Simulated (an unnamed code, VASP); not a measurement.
**Te4O in VASP and in the unnamed code**

```
Te O
1.0
     4.94893    0.00000    0.00000
     0.00000    4.94893    0.00000
     0.00000    0.00000    4.94893
Te O
4 1
Direct
  0.00000 0.50000 0.50000
  0.50000 0.50000 0.00000
  0.50000 0.00000 0.50000
  0.00000 0.00000 0.00000
  0.50000 0.50000 0.50000
```

Change from the starting cell: species swapped into the Fe4N type (Pm-3m, No. 221).

Alike in both runs: functional PBE; k mesh 8 × 8 × 8; occupations gaussian, width 0.1 eV; no spin polarisation.

The unnamed code relaxed the structure, and its values are those at the end. VASP's run is a single point on that final structure, the one shown.

```csv
,VASP,unnamed code
version,VASP 6.6.1,unnamed code
potentials or method,"VASP PAW PBE potentials, release 64 (Te, O)","scalar-relativistic, plane waves, PAW"
plane-wave cutoff (eV),520,420
valence electrons in the cell,30,70
```

|  | VASP | unnamed code | unnamed code less VASP |
| --- | --- | --- | --- |
| gap on the k mesh at the Fermi level (eV) | none | none | - |
| pressure (GPa) | -0.2 | 0.0 | +0.23 |

A gap of «none» marks a metal or a gap that the smearing closes. VASP's potentials hold 30 valence electrons a cell and the unnamed code's 70, so a difference there can come from the potentials and not from the codes.

Neither program's run includes spin-orbit coupling.

Run times:

|  | VASP | unnamed code |
| --- | --- | --- |
| wall time | not given | 51 s |
| run on | 1 core | 1 thread |
| processor | Intel Xeon Platinum 8488C (Sapphire Rapids) | Arm Neoverse V1 |
| launch command | `mpirun -np 1 vasp_std > vasp.out` | `dft run input.yaml --threads 1 --pin off --max-ram 2560MiB --backend cpu --events-out ev --progress --plain --runs-dir out` |

Each time is that of a single run on a shared host, so it is rough. The unnamed code's time covers its whole relaxation, of 4 steps. The unnamed code was a development build.
